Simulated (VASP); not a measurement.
# InSb in VASP: a series of runs

InSb is run at these levels: PBE+D3(BJ); tasks: single point.

All numbers are computed with VASP 6.6.1; they aren't measurements. Logs are shortened: lines on timing, memory, paths and dates and some standing lists are left out, and cuts for length are marked.

## Step 1: The cell of the first run

The cell holds a slab with vacuum, 2 atoms: a = 4.579 Å, b = 4.579 Å, c = 28.000 Å, α = 90.00°, β = 90.00°, γ = 120.00°.

## Step 2: Single point, PBE+D3(BJ)

INCAR

```
PREC     = Accurate       # precision mode
ENCUT    = 400            # plane-wave cutoff, eV
EDIFF    = 1E-6           # SCF threshold, eV
ISMEAR   = 0              # smearing method
SIGMA    = 0.02           # smearing width, eV
LREAL    = False          # projectors in reciprocal space
LASPH    = True           # aspherical terms in the spheres
NELM     = 120            # most SCF steps
ALGO     = Normal         # electronic algorithm
ISIF     = 2              # what is computed and relaxed
LWAVE    = False          # write WAVECAR
LCHARG   = True           # write CHGCAR
LDIPOL   = True         
IDIPOL   = 3            
DIPOL    = 0.5 0.5 0.500
GGA      = PE             # functional
IVDW     = 12             # dispersion correction
LELF     = True           # ELF
LVHAR    = True         
LVACPOTAV= True         
NBANDS   = 16             # bands
GGA_COMPAT= False        
NELMDL   = -8
```

KPOINTS

```
regular mesh
0
Gamma
  9 9 1
```

POSCAR

```
InSb
1.0
    4.5790000000      0.0000000000      0.0000000000
   -2.2895000000      3.9655303239      0.0000000000
    0.0000000000      0.0000000000     28.0000000000
In Sb
1 1
Direct
    0.3333333333      0.6666666667      0.5148214286
    0.6666666667      0.3333333333      0.4851785714
```

Potentials or basis: VASP PAW PBE potentials, release 64 (In_d, Sb).

The run is started by

```
> cat potpaw_PBE.64/In_d/POTCAR potpaw_PBE.64/Sb/POTCAR > POTCAR
> mpirun -np 1 vasp_std > vasp.out
```

OUTCAR:

```text
PREC = Accurate
   ENCUT = 400
   EDIFF = 1E-6
   ISMEAR = 0
   LREAL = False
   LASPH = True
   NELM = 120
   ISIF = 2
   GGA = PE
   IVDW = 12
   NELMDL = -8
 IVDW          = 12

 ion  position               nearest neighbor table
   1  0.333  0.667  0.515-   2 2.77   2 2.77   2 2.77
   2  0.667  0.333  0.485-   1 2.77   1 2.77   1 2.77

  LATTYP: Found a hexagonal cell.
 ALAT       =     4.5790000000
 C/A-ratio  =     6.1148722428

  Lattice vectors:

 A1 = (   4.5790000000,   0.0000000000,   0.0000000000)
 A2 = (  -2.2895000000,   3.9655303239,   0.0000000000)
 A3 = (   0.0000000000,   0.0000000000,  28.0000000000)

Analysis of symmetry for initial positions (statically):
=====================================================================
 Subroutine PRICEL returns:
 Original cell was already a primitive cell.

 Routine SETGRP: Setting up the symmetry group for a
 hexagonal supercell.

 Subroutine GETGRP returns: Found  6 space group operations
 (whereof  6 operations were pure point group operations)
 out of a pool of 24 trial point group operations.

The static configuration has the point symmetry C_3v.

Analysis of symmetry for dynamics (positions and initial velocities):
=====================================================================
 Subroutine PRICEL returns:
 Original cell was already a primitive cell.

 Routine SETGRP: Setting up the symmetry group for a
 hexagonal supercell.

 Subroutine GETGRP returns: Found  6 space group operations
 (whereof  6 operations were pure point group operations)
 out of a pool of 24 trial point group operations.

The dynamic configuration has the point symmetry C_3v.

 Subroutine INISYM returns: Found  6 space group operations
 (whereof  6 operations are pure point group operations),
 and found     1 'primitive' translations

----------------------------------------------------------------------------------------

                                     Primitive cell

  volume of cell :     508.4286

  direct lattice vectors                    reciprocal lattice vectors
     4.579000000  0.000000000  0.000000000     0.218388294  0.126086541  0.000000000
    -2.289500000  3.965530324  0.000000000     0.000000000  0.252173081  0.000000000
     0.000000000  0.000000000 28.000000000     0.000000000  0.000000000  0.035714286

  length of vectors
     4.579000000  4.579000000 28.000000000     0.252173081  0.252173081  0.035714286

  position of ions in fractional coordinates (direct lattice)
     0.333333333  0.666666667  0.514821429
     0.666666667  0.333333333  0.485178571

  ion indices of the primitive-cell ions
   primitive index   ion index
                 1           1
                 2           2

----------------------------------------------------------------------------------------

 KPOINTS: regular mesh

Automatic generation of k-mesh.
 Grid dimensions read from file:
 generate k-points for:    9    9    1

 Generating k-lattice:

  Cartesian coordinates                     Fractional coordinates (reciprocal lattice)
     0.024265366  0.014009616  0.000000000     0.111111111  0.000000000  0.000000000
     0.000000000  0.028019231  0.000000000     0.000000000  0.111111111  0.000000000
     0.000000000  0.000000000  0.035714286     0.000000000  0.000000000  1.000000000

  Length of vectors
     0.028019231  0.028019231  0.035714286

  Shift w.r.t. Gamma in fractional coordinates (k-lattice)
     0.000000000  0.000000000  0.000000000

 Subroutine IBZKPT returns following result:
 ===========================================

 Found     12 irreducible k-points:

 Following reciprocal coordinates:
            Coordinates               Weight
  0.000000  0.000000  0.000000      1.000000
  0.111111  0.000000  0.000000      6.000000
  0.222222  0.000000  0.000000      6.000000
  0.333333 -0.000000  0.000000      6.000000
  0.444444  0.000000  0.000000      6.000000
  0.111111  0.111111  0.000000      6.000000
  0.222222  0.111111  0.000000     12.000000
  0.333333  0.111111  0.000000     12.000000
  0.444444  0.111111  0.000000      6.000000
  0.222222  0.222222  0.000000      6.000000
  0.333333  0.222222  0.000000     12.000000
  0.333333  0.333333  0.000000      2.000000
   k-points           NKPTS =     12   k-points in BZ     NKDIM =     12   number of bands    NBANDS=     16
   number of dos      NEDOS =    301   number of ions     NIONS =      2
   total plane-waves  NPLWV = 172800
   dimension x,y,z NGX =    30 NGY =   30 NGZ =  192
   dimension x,y,z NGXF=    60 NGYF=   60 NGZF=  384
   ions per type =               1   1
   NGX,Y,Z   is equivalent  to a cutoff of  10.89, 10.89, 11.40 a.u.
   NGXF,Y,Z  is equivalent  to a cutoff of  21.78, 21.78, 22.80 a.u.
 SYSTEM =  unknown system
   PREC   = accura    normal or accurate (medium, high low for compatibility)
   ISTART =      0    job   : 0-new  1-cont  2-samecut
   ICHARG =      2    charge: 1-file 2-atom 10-const
   ISPIN  =      1    spin polarized calculation?
   LNONCOLLINEAR =      F non collinear calculations
   LSORBIT =      F    spin-orbit coupling
   LASPH  =      T    aspherical Exc in radial PAW
   ENCUT  =  400.0 eV  29.40 Ry    5.42 a.u.   7.47  7.47 45.66*2*pi/ulx,y,z
   NELM   =    120;   NELMIN=  2; NELMDL= -8     # of ELM steps
   EDIFF  = 0.1E-05   stopping-criterion for ELM
   LREAL  =      F    real-space projection
   EDIFFG = 0.1E-04   stopping-criterion for IOM
   NSW    =      0    number of steps for IOM
   IBRION =     -1    ionic relax: 0-MD 1-quasi-New 2-CG
   NFREE  =      0    steps in history (QN), initial steepest desc. (CG)
   ISIF   =      2    stress and relaxation
   ISYM   =      2    0-nonsym 1-usesym 2-fastsym
   POTIM  = 0.5000    time-step for ionic-motion
   TEBEG  =    0.0;   TEEND  =   0.0 temperature during run
   PSTRESS=    0.0 pullay stress
   NELECT =      18.0000    total number of electrons
   NUPDOWN=      -1.0000    fix difference up-down
   EMIN   =  10.00;   EMAX   =-10.00  energy-range for DOS
   EFERMI =   0.00;   METHOD = LEGACY
   ISMEAR =     0;   SIGMA  =   0.02  broadening in eV -4-tet -1-fermi 0-gaus
   EFERMI_NEDOS =   21; number of points for ismear=-14 and -15
   IALGO  =     38    algorithm
   IMIX   =      4    mixing-type and parameters
     AMIX     =   0.40;   BMIX     =  1.00
     AMIX_MAG =   1.60;   BMIX_MAG =  1.00
  volume/ion in A,a.u.               =     254.21      1715.52
  Fermi-wavevector in a.u.,A,eV,Ry     =   0.537554  1.015830  3.931603  0.288965
  Thomas-Fermi vector in A             =   1.563382
   LORBIT       =      0    0 simple, 1 ext, 2 COOP (PROOUT), +10 PAW based schemes
   GGA     = PE    functional components
   LHFCALC =     F    Hartree Fock is set to
   AEXX    =    0.0000 exact exchange contribution
   IVDW    =    12    specifies the selected vdW correction
   LEPSILON=     F    determine dielectric tensor
   LRPA    =     F    only Hartree local field effects (RPA)
 non-spin polarized calculation
 Gauss-broadening in eV      SIGMA  =   0.02
  energy-cutoff  :      400.00
  volume of cell :      508.43
 maximum number of plane-waves:      9287
 NGX is ok and might be reduce to    30
   NGX = 15   NGY = 15   NGZ = 91

 dipolmoment           0.000000      0.000000      0.000001 electrons x Angstroem

 number of electron      18.0000020 magnetization

 dipolmoment           0.000000      0.000000     -0.076034 electrons x Angstroem

 Free energy of the ion-electron system (eV)
  ---------------------------------------------------
  ext. energy  EPLUGINS =         0.00000000
  ---------------------------------------------------
  free energy    TOTEN  =        -6.17320989 eV

  energy without entropy =       -6.17320989  energy(sigma->0) =       -6.17320989

 E-fermi :  -3.2367     XC(G=0):  -1.6229

 val. band max:       -3.3578080273   @ k =   0.0000   0.0000   0.0000
 cond. band min:      -2.4558704951   @ k =   0.0000   0.0000   0.0000
 fundamental gap:      0.9019375322
 Fermi energy:        -3.2367339453

 k-point     1 :       0.0000    0.0000    0.0000
  band No.  band energies     occupation
      1     -17.6781      2.00000
      2     -17.6174      2.00000
      3     -17.6174      2.00000
      4     -17.5349      2.00000
      5     -17.5349      2.00000
      6     -12.8633      2.00000
[... 8 lines left out ...]
     15       1.2155      0.00000
     16       1.5127      0.00000

 k-point     2 :       0.1111    0.0000    0.0000
  band No.  band energies     occupation
      1     -17.6762      2.00000
      2     -17.6205      2.00000
      3     -17.6169      2.00000
      4     -17.5363      2.00000
      5     -17.5320      2.00000
      6     -12.7667      2.00000
[... 8 lines left out ...]
     15       1.3339      0.00000
     16       1.5832      0.00000

 k-point     3 :       0.2222    0.0000    0.0000
  band No.  band energies     occupation
      1     -17.6723      2.00000
      2     -17.6273      2.00000
      3     -17.6159      2.00000
      4     -17.5395      2.00000
      5     -17.5243      2.00000
      6     -12.4905      2.00000
[... 8 lines left out ...]
     15       1.8963      0.00000
     16       1.9464      0.00000

 k-point     4 :       0.3333   -0.0000    0.0000
  band No.  band energies     occupation
      1     -17.6711      2.00000
      2     -17.6319      2.00000
      3     -17.6153      2.00000
      4     -17.5432      2.00000
      5     -17.5149      2.00000
      6     -12.0922      2.00000
[... 8 lines left out ...]
     15       2.6832      0.00000
     16       2.7172      0.00000
[... 96 lines left out ...]
 k-point    10 :       0.2222    0.2222    0.0000
  band No.  band energies     occupation
      1     -17.6684      2.00000
      2     -17.6335      2.00000
      3     -17.6169      2.00000
      4     -17.5426      2.00000
      5     -17.5139      2.00000
      6     -11.8816      2.00000
[... 8 lines left out ...]
     15       2.4281      0.00000
     16       2.6657      0.00000

 k-point    11 :       0.3333    0.2222    0.0000
  band No.  band energies     occupation
      1     -17.6681      2.00000
      2     -17.6338      2.00000
      3     -17.6178      2.00000
      4     -17.5432      2.00000
      5     -17.5110      2.00000
      6     -11.5796      2.00000
[... 8 lines left out ...]
     15       3.1291      0.00000
     16       3.2695      0.00000

 k-point    12 :       0.3333    0.3333    0.0000
  band No.  band energies     occupation
      1     -17.6667      2.00000
      2     -17.6341      2.00000
      3     -17.6187      2.00000
      4     -17.5425      2.00000
      5     -17.5113      2.00000
      6     -11.4617      2.00000
[... 8 lines left out ...]
     15       3.2051      0.00000
     16       3.2378      0.00000

------------------------ aborting loop because EDIFF is reached ----------------------------------------

 Edisp (eV)   -0.29235

 E8    (eV) :    -0.1500

  FORCE on cell =-STRESS in cart. coord.  units (eV):
  Direction    XX          YY          ZZ          XY          YZ          ZX
  --------------------------------------------------------------------------------------
  -------------------------------------------------------------------------------------
  Total       0.63396     0.63396    -0.04003    -0.00000     0.00000     0.00000
  in kB       1.99776     1.99776    -0.12613    -0.00000     0.00000     0.00000
  external pressure =        1.29 kB  Pullay stress =        0.00 kB

 VOLUME and BASIS-vectors are now :
 -----------------------------------------------------------------------------
  energy-cutoff  :      400.00
  volume of cell :      508.43
      direct lattice vectors                 reciprocal lattice vectors
     4.579000000  0.000000000  0.000000000     0.218388294  0.126086541  0.000000000
    -2.289500000  3.965530324  0.000000000     0.000000000  0.252173081  0.000000000
     0.000000000  0.000000000 28.000000000     0.000000000  0.000000000  0.035714286

 POSITION                                       TOTAL-FORCE (eV/Angst)
 -----------------------------------------------------------------------------------
     -0.00000      2.64369     14.41500        -0.000000      0.000000     -0.027435
      2.28950      1.32184     13.58500         0.000000     -0.000000      0.027435
 -----------------------------------------------------------------------------------
    total drift:                                0.000000     -0.000000     -0.001596

  FREE ENERGIE OF THE ION-ELECTRON SYSTEM (eV)
  ---------------------------------------------------
  free  energy   TOTEN  =        -6.4655609891 eV

  energy  without entropy=       -6.4655609891  energy(sigma->0) =       -6.46556099

 vacuum level on the upper side and lower side of the slab         0.866         1.624
```

Run time: 3.6 min. Hardware: 1 thread of Intel Xeon 8481C, shared host; peak memory 0.43 GiB.

Results:

```
Free energy                : -6.4656 eV
Largest force              : 0.027 eV/Å
Band gap on the k mesh     : 0.90 eV
Dispersion energy per atom : -0.146 eV
```

Forces on the atoms (eV/Å):
```
In   0.000  0.000 -0.027
Sb   0.000  0.000  0.027
```

Caveat: spin-orbit coupling is left out, which moves the levels of the heavy elements.

(Part 1 of 3 ends here.)

The gap in the log of VASP goes by the Fermi energy; the results here count the filled bands.